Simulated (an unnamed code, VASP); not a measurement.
One calculation of Mg9O8, two programs

```
CELL_PARAMETERS angstrom
0.00000 4.35200 4.35200
4.35200 0.00000 4.35200
4.35200 4.35200 0.00000
ATOMIC_POSITIONS crystal
Mg 0.98034 0.00706 0.00689
Mg 0.98101 0.03207 0.49389
Mg 0.98120 0.49392 0.03192
Mg 0.98155 0.49396 0.49381
Mg 0.48276 0.00491 0.00492
Mg 0.48240 0.00492 0.50869
Mg 0.48230 0.50885 0.00486
Mg 0.63414 0.45585 0.45563
Mg 0.21193 0.59665 0.59642
O 0.23634 0.25491 0.25486
O 0.20994 0.23922 0.77579
O 0.20969 0.77592 0.23913
O 0.20961 0.77626 0.77630
O 0.75842 0.24292 0.24268
O 0.75849 0.24294 0.75709
O 0.75846 0.75731 0.24270
O 0.77712 0.74125 0.74126
```

Alike in both runs: functional LDA; k mesh 3 × 3 × 3; occupations fermi-dirac, width 0.02 eV; no spin polarisation.

The unnamed code relaxed the structure, and its values are those at the end. VASP's run is a single point on that final structure, the one shown.

|  | VASP | unnamed code |
| --- | --- | --- |
| version | VASP 6.6.1 | unnamed code |
| potentials or method | VASP PAW LDA potentials, release 64 (Mg, O), cutoff 520 eV | scalar-relativistic, plane waves, PAW |
| valence electrons in the cell | 66 | 138 |

The unnamed code gave:

```
rms of the force components (eV/Å) : 0.012
```

What did VASP give for the same quantities?

rms of the force components (eV/Å): 0.015.

LDA's correlation is that of Perdew and Zunger in VASP and of Perdew and Wang (1992) in the unnamed code. VASP's potentials hold 66 valence electrons a cell and the unnamed code's 138, so a difference there can come from the potentials and not from the codes.

How long it took:

|  | unnamed code | VASP |
| --- | --- | --- |
| wall time | 81 s | not given |
| run on | 2 threads | 1 core |
| processor | AMD EPYC 7R43 (Zen 3) | Intel Xeon 6975P-C (Granite Rapids) |
| launch command | `dft run input.yaml --threads 2 --pin off --max-ram 5120MiB --backend cpu --events-out ev --progress --plain --runs-dir out` | `mpirun -np 1 vasp_std > vasp.out` |

Each time is that of a single run on a shared host, so it is rough. The unnamed code's time covers its whole relaxation, of 11 steps. The unnamed code was a development build. These times show the scale of the cost.
